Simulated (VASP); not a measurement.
Wanted: the native input for a VASP 6.6.1 run.

```yaml
Task: single point
Functional: PBEsol
Dispersion: D3(BJ)
Potentials_or_basis: VASP PAW PBE potentials, release 64 (Al, S, Mo_sv)
Cutoff: 400 eV
k_mesh: 6 × 6 × 1
Occupations: methfessel-paxton, width 0.1 eV
Spin: no spin polarisation
Dipole_correction: yes
Further_INCAR_settings: ALGO = Normal; EDIFF = 1e-06; NBANDS = 73; NELMDL = -8
```

The structure of Al4MoS2 (an interface model) lies in POSCAR:

```
Al4MoS2
1.0
    5.6028755909      0.0000000285      0.0000000000
   -2.8014378201      4.8522325817      0.0000000000
    0.0000000000      0.0000000000     24.5947325440
Al S Mo
12 6 3
Direct
    0.0000000000      0.0000000000      0.2846137882
    0.0000000000      0.5000000000      0.2846137882
    0.5000000000      1.0000000000      0.2846137882
    0.5000000000      0.5000000000      0.2846137882
    0.3339238902      0.1663137083      0.3784021956
    0.3323898181      0.6660761098      0.3784021956
    0.8333333333      0.1666666667      0.3784652967
    0.8336862917      0.6676101819      0.3784021956
    0.6686370508      0.3334047460      0.4701835567
    0.6665952540      0.8352323048      0.4701835567
    0.1647676952      0.3313629492      0.4701835567
    0.1666666667      0.8333333333      0.4757913650
    0.8333333333      0.1666666667      0.5753280320
    0.5000000000      0.5000000000      0.5756504451
    0.1666666667      0.8333333333      0.5770991490
    0.8333333333      0.1666666667      0.7007271324
    0.5000000000      0.5000000000      0.7005691199
    0.1666666667      0.8333333333      0.6996464337
    0.1661741409      0.4965001228      0.6385789349
    0.8303259819      0.8338258591      0.6385789349
    0.5034998772      0.1696740181      0.6385789349
```

One way to write it, as run:

INCAR

```
PREC = Accurate ; ENCUT = 400
EDIFF = 1E-6 ; ISMEAR = 1
SIGMA = 0.1 ; LREAL = F
LASPH = T ; NELM = 120
ALGO = Normal ; ISIF = 2
LWAVE = F ; LCHARG = F
LDIPOL = T ; IDIPOL = 3
DIPOL = 0.5 0.5 0.490 ; GGA = PS
IVDW = 12 ; NBANDS = 73
GGA_COMPAT = F ; NELMDL = -8
```

KPOINTS

```
regular mesh
0
Gamma
  6 6 1
```

Potentials or basis: VASP PAW PBE potentials, release 64 (Al, S, Mo_sv).

The run is started by

```sh
$ cat potpaw_PBE.64/Al/POTCAR potpaw_PBE.64/S/POTCAR potpaw_PBE.64/Mo_sv/POTCAR > POTCAR
$ mpirun -np 1 vasp_std > vasp.out
```

Results of the run:

The largest force is 0.080 eV/Å and the band gap on the k mesh is zero (bands 57 and 58 overlap by 0.78 eV). The dispersion energy per atom is -0.282 eV.

Caveat: the PAW data sets were made with another functional, which shifts forces and pressure a little.

Run time: 33 min on 1 thread of Intel Xeon 8259CL, with other jobs on the host, peak memory 0.69 GiB.
